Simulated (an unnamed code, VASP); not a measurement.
Two plane-wave programs on Hf3B

INCAR

```
SYSTEM = Hf3B
PREC = Accurate
ENCUT = 600
EDIFF = 1E-7
ISMEAR = 0
SIGMA = 0.1
LREAL = .False.
LASPH = .True.
NELM = 60
ALGO = Fast
ISIF = 3
LWAVE = .False.
LCHARG = .False.
GGA = PE
IBRION = 2
NSW = 90
EDIFFG = -0.04
```

KPOINTS

```
regular mesh
0
Gamma
  4 4 4
  0 0 0
```

POSCAR

```
Hf3B
1.0
    5.4975747200      0.0000000000      0.0000000000
    0.0000000000      5.4975747200      0.0000000000
    0.0000000000      0.0000000000      3.9345439000
Hf B
6 2
Direct
    0.2500000000      0.7500000000      0.0000000000
    0.7500000000      0.2500000000      0.0000000000
    0.7500000000      0.7500000000      0.0000000000
    0.2500000000      0.2500000000      0.0000000000
    0.5000000000      0.0000000000      0.5030759400
    0.0000000000      0.5000000000      0.4969240600
    0.0000000000      0.0000000000      0.0000000000
    0.5000000000      0.5000000000      0.0000000000
```

Input for the unnamed code:

```yaml
crystal:
  lattice:
    - [5.49757472, 0.0, 0.0]
    - [0.0, 5.49757472, 0.0]
    - [0.0, 0.0, 3.9345439]
  atoms:
    - { symbol: Hf, position: [0.25, 0.75, 0.0] }
    - { symbol: Hf, position: [0.75, 0.25, 0.0] }
    - { symbol: Hf, position: [0.75, 0.75, 0.0] }
    - { symbol: Hf, position: [0.25, 0.25, 0.0] }
    - { symbol: Hf, position: [0.5, 0.0, 0.50307594] }
    - { symbol: Hf, position: [0.0, 0.5, 0.49692406] }
    - { symbol: B, position: [0.0, 0.0, 0.0] }
    - { symbol: B, position: [0.5, 0.5, 0.0] }
basis:
  ecutwfc: 420
kpoints:
  mp_grid: { grid: [4, 4, 4] }
hamiltonian:
  xc: pbe
scf:
  occupations: { method: gaussian, width: 0.1 }
  lower_state_search: "off"
output:
  forces: true
  stress: true
  eigenvalues: true
relax:
  adjacent_minimum: "off"
  f_tol: 0.04
  max_steps: 70
  cell: { stress_tol: 0.4 }
```

Alike in both runs: task relaxation of cell and atoms; functional PBE; k mesh 4 × 4 × 4; occupations gaussian, width 0.1 eV; no spin polarisation.

|  | VASP | unnamed code |
| --- | --- | --- |
| version | VASP 6.6.1 | unnamed code |
| potentials or method | VASP PAW PBE potentials, release 64 (Hf_pv, B), cutoff 600 eV | scalar-relativistic, plane waves, PAW |
| valence electrons in the cell | 66 | 162 |

|  | VASP | unnamed code | unnamed code less VASP |
| --- | --- | --- | --- |
| gap on the k mesh at the Fermi level, each at its own relaxed structure (eV) | none | none | - |
| relaxed volume (Å³/atom) | 20.11 | 21.18 | +1.065 |
| relaxed length of the cell vector where the two differ most in proportion (Å) | 3.257 | 3.873 | +0.6162 |

A gap of «none» marks a metal or a gap that the smearing closes. One of these differences is far larger than is usual between the two programs; its cause wasn't traced. VASP's potentials hold 66 valence electrons a cell and the unnamed code's 162, so a difference there can come from the potentials and not from the codes.

The k mesh is coarse, so the values compare programs but aren't converged. Spin-orbit coupling is off throughout. Noted on VASP's run: the volume moved by over 15 %.

How long it took:

- unnamed code: 8.2 min of wall time on 1 thread of an Intel Xeon at 2.5 GHz (Skylake/Cascade Lake), started by `dft run input.yaml --threads 1 --pin off --max-ram 2560MiB --backend cpu --events-out ev --progress --plain --runs-dir out`.

Each run was timed once on a host shared with other jobs, which can slow it. The unnamed code's time covers its whole relaxation, of 12 steps. The unnamed code was a development build. These times show the scale of the cost.
